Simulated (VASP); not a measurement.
# Fe (Pm-3n) in VASP: single point with revPBE

Aim: the single point of Fe with revPBE.

All numbers are computed with VASP 6.6.1; they aren't measurements. Logs are shortened: lines on timing, memory, paths and dates and some standing lists are left out, and cuts for length are marked.

**1. The cell of the first run**

The structure is cubic, space group Pm-3n (No. 223). Conventional cell: a = 4.402 Å, b = 4.402 Å, c = 4.402 Å, α = 90.00°, β = 90.00°, γ = 90.00°. Within 3.2 Å of Fe (site symmetry m-3) lie 12 Fe at 2.46 Å. Within 2.9 Å of Fe (site symmetry -4m2) lie 14 Fe at 2.20 to 2.70 Å.

**2. Single point, revPBE**

The input, INCAR:

```
SYSTEM = Fe
  PREC = Accurate
  ENCUT = 520
  EDIFF = 1E-6
  ISMEAR = -1
  SIGMA = 0.1
  LREAL = .FALSE.
  LASPH = .TRUE.
  NELM = 60
  ALGO = Normal
  ISIF = 2
  LWAVE = .FALSE.
  LCHARG = .FALSE.
  GGA = RE
  NBANDS = 42
```

The input, KPOINTS:

```
regular mesh
0
G
  8 8 8
  0 0 0
```

The input, POSCAR:

```
Fe
1.0
    4.4016007771      0.0000000000      0.0000000000
    0.0000000000      4.4016007771      0.0000000000
    0.0000000000      0.0000000000      4.4016007771
Fe
8
Direct
    0.0000000000      1.0000000000      0.0000000000
    0.5000000000      0.5000000000      0.5000000000
    0.2500000000      0.0000000000      0.5000000000
    0.7500000000      0.0000000000      0.5000000000
    0.5000000000      0.2500000000      0.0000000000
    0.5000000000      0.7500000000      0.0000000000
    1.0000000000      0.5000000000      0.2500000000
    1.0000000000      0.5000000000      0.7500000000
```

Potentials or basis: VASP PAW PBE potentials, release 64 (Fe).

Started as:

```bash
> cat potpaw_PBE.64/Fe/POTCAR > POTCAR
> mpirun -np 1 vasp_std > vasp.out
```

OUTCAR:

```text
SYSTEM = Fe
   PREC = Accurate
   ENCUT = 520
   EDIFF = 1E-6
   ISMEAR = -1
   LREAL = .FALSE.
   LASPH = .TRUE.
   NELM = 60
   ISIF = 2
   GGA = RE

 ion  position               nearest neighbor table
   1  0.000  0.000  0.000-   3 2.46   4 2.46   5 2.46   6 2.46   7 2.46   8 2.46   3 2.46   4 2.46
                             7 2.46   8 2.46   5 2.46   6 2.46
   2  0.500  0.500  0.500-   3 2.46   4 2.46   5 2.46   6 2.46   7 2.46   8 2.46   5 2.46   6 2.46
                             3 2.46   4 2.46   7 2.46   8 2.46
   3  0.250  0.000  0.500-   4 2.20   4 2.20   1 2.46   1 2.46   2 2.46   2 2.46   8 2.70   5 2.70
                             5 2.70   6 2.70   6 2.70   7 2.70   8 2.70   7 2.70
   4  0.750  0.000  0.500-   3 2.20   3 2.20   1 2.46   1 2.46   2 2.46   2 2.46   8 2.70   5 2.70
                             5 2.70   6 2.70   6 2.70   7 2.70   8 2.70   7 2.70
   5  0.500  0.250  0.000-   6 2.20   6 2.20   1 2.46   2 2.46   2 2.46   1 2.46   8 2.70   4 2.70
                             3 2.70   4 2.70   3 2.70   7 2.70   7 2.70   8 2.70
   6  0.500  0.750  0.000-   5 2.20   5 2.20   1 2.46   2 2.46   2 2.46   1 2.46   8 2.70   4 2.70
                             3 2.70   4 2.70   3 2.70   7 2.70   7 2.70   8 2.70
   7  0.000  0.500  0.250-   8 2.20   8 2.20   1 2.46   2 2.46   1 2.46   2 2.46   3 2.70   4 2.70
                             5 2.70   3 2.70   4 2.70   6 2.70   5 2.70   6 2.70
   8  0.000  0.500  0.750-   7 2.20   7 2.20   1 2.46   2 2.46   1 2.46   2 2.46   3 2.70   4 2.70
                             5 2.70   3 2.70   4 2.70   6 2.70   5 2.70   6 2.70

  LATTYP: Found a simple cubic cell.
 ALAT       =     4.4016007771

  Lattice vectors:

 A1 = (   4.4016007771,   0.0000000000,   0.0000000000)
 A2 = (   0.0000000000,   4.4016007771,   0.0000000000)
 A3 = (   0.0000000000,   0.0000000000,   4.4016007771)

Analysis of symmetry for initial positions (statically):
=====================================================================
 Subroutine PRICEL returns:
 Original cell was already a primitive cell.

 Routine SETGRP: Setting up the symmetry group for a
 simple cubic supercell.

 Subroutine GETGRP returns: Found 48 space group operations
 (whereof 24 operations were pure point group operations)
 out of a pool of 48 trial point group operations.

The static configuration has the point symmetry T_h .
 The point group associated with its full space group is O_h .

Analysis of symmetry for dynamics (positions and initial velocities):
=====================================================================
 Subroutine PRICEL returns:
 Original cell was already a primitive cell.

 Routine SETGRP: Setting up the symmetry group for a
 simple cubic supercell.

 Subroutine GETGRP returns: Found 48 space group operations
 (whereof 24 operations were pure point group operations)
 out of a pool of 48 trial point group operations.

The dynamic configuration has the point symmetry T_h .
 The point group associated with its full space group is O_h .

 Subroutine INISYM returns: Found 48 space group operations
 (whereof 24 operations are pure point group operations),
 and found     1 'primitive' translations

----------------------------------------------------------------------------------------

                                     Primitive cell

  volume of cell :      85.2770

  direct lattice vectors                    reciprocal lattice vectors
     4.401600777  0.000000000  0.000000000     0.227190073  0.000000000  0.000000000
     0.000000000  4.401600777  0.000000000     0.000000000  0.227190073  0.000000000
     0.000000000  0.000000000  4.401600777     0.000000000  0.000000000  0.227190073

  length of vectors
     4.401600777  4.401600777  4.401600777     0.227190073  0.227190073  0.227190073

  position of ions in fractional coordinates (direct lattice)
     0.000000000  0.000000000  0.000000000
     0.500000000  0.500000000  0.500000000
     0.250000000  0.000000000  0.500000000
     0.750000000  0.000000000  0.500000000
     0.500000000  0.250000000  0.000000000
     0.500000000  0.750000000  0.000000000
     0.000000000  0.500000000  0.250000000
     0.000000000  0.500000000  0.750000000

  ion indices of the primitive-cell ions
   primitive index   ion index
                 1           1
                 2           2
                 3           3
                 4           4
                 5           5
                 6           6
                 7           7
                 8           8

----------------------------------------------------------------------------------------

 KPOINTS: regular mesh

Automatic generation of k-mesh.
 Grid dimensions read from file:
 generate k-points for:    8    8    8

 Generating k-lattice:

  Cartesian coordinates                     Fractional coordinates (reciprocal lattice)
     0.028398759  0.000000000  0.000000000     0.125000000  0.000000000  0.000000000
     0.000000000  0.028398759  0.000000000     0.000000000  0.125000000  0.000000000
     0.000000000  0.000000000  0.028398759     0.000000000  0.000000000  0.125000000

  Length of vectors
     0.028398759  0.028398759  0.028398759

  Shift w.r.t. Gamma in fractional coordinates (k-lattice)
     0.000000000  0.000000000  0.000000000

 Subroutine IBZKPT returns following result:
 ===========================================

 Found     35 irreducible k-points:

 Following reciprocal coordinates:
            Coordinates               Weight
  0.000000  0.000000  0.000000      1.000000
  0.125000  0.000000  0.000000      6.000000
  0.250000  0.000000  0.000000      6.000000
  0.375000  0.000000  0.000000      6.000000
  0.500000  0.000000  0.000000      3.000000
  0.125000  0.125000  0.000000     12.000000
[... 16 lines left out ...]
  0.375000  0.375000  0.125000     24.000000
  0.500000  0.375000  0.125000     24.000000
 [... further k-points ...]
   k-points           NKPTS =     35   k-points in BZ     NKDIM =     35   number of bands    NBANDS=     42
   number of dos      NEDOS =    301   number of ions     NIONS =      8
   total plane-waves  NPLWV =  46656
   dimension x,y,z NGX =    36 NGY =   36 NGZ =   36
   dimension x,y,z NGXF=    72 NGYF=   72 NGZF=   72
   ions per type =               8
   NGX,Y,Z   is equivalent  to a cutoff of  13.60, 13.60, 13.60 a.u.
   NGXF,Y,Z  is equivalent  to a cutoff of  27.19, 27.19, 27.19 a.u.
 SYSTEM =  Fe
   PREC   = accura    normal or accurate (medium, high low for compatibility)
   ISTART =      0    job   : 0-new  1-cont  2-samecut
   ICHARG =      2    charge: 1-file 2-atom 10-const
   ISPIN  =      1    spin polarized calculation?
   LNONCOLLINEAR =      F non collinear calculations
   LSORBIT =      F    spin-orbit coupling
   LASPH  =      T    aspherical Exc in radial PAW
   ENCUT  =  520.0 eV  38.22 Ry    6.18 a.u.   8.18  8.18  8.18*2*pi/ulx,y,z
   NELM   =     60;   NELMIN=  2; NELMDL= -5     # of ELM steps
   EDIFF  = 0.1E-05   stopping-criterion for ELM
   LREAL  =      F    real-space projection
   EDIFFG = 0.1E-04   stopping-criterion for IOM
   NSW    =      0    number of steps for IOM
   IBRION =     -1    ionic relax: 0-MD 1-quasi-New 2-CG
   NFREE  =      0    steps in history (QN), initial steepest desc. (CG)
   ISIF   =      2    stress and relaxation
   ISYM   =      2    0-nonsym 1-usesym 2-fastsym
   POTIM  = 0.5000    time-step for ionic-motion
   TEBEG  =    0.0;   TEEND  =   0.0 temperature during run
   PSTRESS=    0.0 pullay stress
   NELECT =      64.0000    total number of electrons
   NUPDOWN=      -1.0000    fix difference up-down
   EMIN   =  10.00;   EMAX   =-10.00  energy-range for DOS
   EFERMI =   0.00;   METHOD = LEGACY
   ISMEAR =    -1;   SIGMA  =   0.10  broadening in eV -4-tet -1-fermi 0-gaus
   EFERMI_NEDOS =   21; number of points for ismear=-14 and -15
   IALGO  =     38    algorithm
   IMIX   =      4    mixing-type and parameters
     AMIX     =   0.40;   BMIX     =  1.00
     AMIX_MAG =   1.60;   BMIX_MAG =  1.00
  volume/ion in A,a.u.               =      10.66        71.93
  Fermi-wavevector in a.u.,A,eV,Ry     =   1.487730  2.811402 30.114334  2.213341
  Thomas-Fermi vector in A             =   2.600854
   LORBIT       =      0    0 simple, 1 ext, 2 COOP (PROOUT), +10 PAW based schemes
   GGA     = RE    functional components
   LHFCALC =     F    Hartree Fock is set to
   AEXX    =    0.0000 exact exchange contribution
   IVDW    =     0    specifies the selected vdW correction
   LEPSILON=     F    determine dielectric tensor
   LRPA    =     F    only Hartree local field effects (RPA)
 non-spin polarized calculation
  energy-cutoff  :      520.00
  volume of cell :       85.28
 maximum number of plane-waves:      2320
 NGX is ok and might be reduce to    36
   NGX = 17   NGY = 17   NGZ = 17

 number of electron      64.0000001 magnetization

 Free energy of the ion-electron system (eV)
  ---------------------------------------------------
  ext. energy  EPLUGINS =         0.00000000
  ---------------------------------------------------
  free energy    TOTEN  =       -60.16821708 eV

  energy without entropy =      -59.55379534  energy(sigma->0) =      -59.86100621

 E-fermi :   6.6414     XC(G=0): -13.4529

 val. band max:        6.6385277045   @ k =   0.5000   0.5000   0.0000
 cond. band min:       6.6457517117   @ k =   0.3750   0.2500   0.1250
 fundamental gap:      0.0072240072
 Fermi energy:         6.6414025284

 k-point     1 :       0.0000    0.0000    0.0000
  band No.  band energies     occupation
      1      -2.1366      2.00000
      2       1.8540      2.00000
      3       1.8540      2.00000
      4       2.6104      2.00000
      5       2.8190      2.00000
      6       2.8190      2.00000
[... 34 lines left out ...]
     41       7.4647      0.00053
     42       9.0548      0.00000
[... 994 lines left out ...]
      2       0.8683      2.00000
      3       1.8015      2.00000
      4       1.9581      2.00000
      5       2.3343      2.00000
      6       2.3844      2.00000
[... 34 lines left out ...]
     41       7.4038      0.00098
     42       7.7372      0.00003

 [... further k-points ...]

------------------------ aborting loop because EDIFF is reached ----------------------------------------

  FORCE on cell =-STRESS in cart. coord.  units (eV):
  Direction    XX          YY          ZZ          XY          YZ          ZX
  --------------------------------------------------------------------------------------
  -------------------------------------------------------------------------------------
  Total       -0.3433711     -0.3433711     -0.3433711     -0.0000000      0.0000000      0.0000000
  in kB       -6.4512286     -6.4512286     -6.4512286     -0.0000000      0.0000000      0.0000000
  external PRESSURE =      -6.4512286 kB  Pullay stress =       0.0000000 kB

 VOLUME and BASIS-vectors are now :
 -----------------------------------------------------------------------------
  energy-cutoff  :      520.00
  volume of cell :       85.28
      direct lattice vectors                 reciprocal lattice vectors
     4.401600777  0.000000000  0.000000000     0.227190073  0.000000000  0.000000000
     0.000000000  4.401600777  0.000000000     0.000000000  0.227190073  0.000000000
     0.000000000  0.000000000  4.401600777     0.000000000  0.000000000  0.227190073

 POSITION                                       TOTAL-FORCE (eV/Angst)
 -----------------------------------------------------------------------------------
      0.00000      0.00000      0.00000         0.000000     -0.000000      0.000000
      2.20080      2.20080      2.20080         0.000000     -0.000000      0.000000
      1.10040      0.00000      2.20080        -0.000000     -0.000000     -0.000000
      3.30120      0.00000      2.20080         0.000000      0.000000      0.000000
      2.20080      1.10040      0.00000         0.000000     -0.000000      0.000000
      2.20080      3.30120      0.00000        -0.000000     -0.000000     -0.000000
      0.00000      2.20080      1.10040         0.000000     -0.000000      0.000000
      0.00000      2.20080      3.30120        -0.000000     -0.000000     -0.000000
 -----------------------------------------------------------------------------------
    total drift:                                0.000000      0.000000     -0.000000

  FREE ENERGIE OF THE ION-ELECTRON SYSTEM (eV)
  ---------------------------------------------------
  free  energy   TOTEN  =       -60.1682170810 eV

  energy  without entropy=      -59.5537953430  energy(sigma->0) =      -59.86100621
```

Run time: 4.2 min. Hardware: 1 thread of AMD EPYC 7R43 (Zen 3), shared host; peak memory 0.2 GiB.

Results:

* Free energy: -60.1682 eV
* Pressure: -0.6 GPa
* Band gap on the k mesh: zero (bands 32 and 33 overlap by 0.54 eV)

Caveat: the PAW data sets were made with another functional, which shifts forces and pressure a little; the run has no spin polarisation.
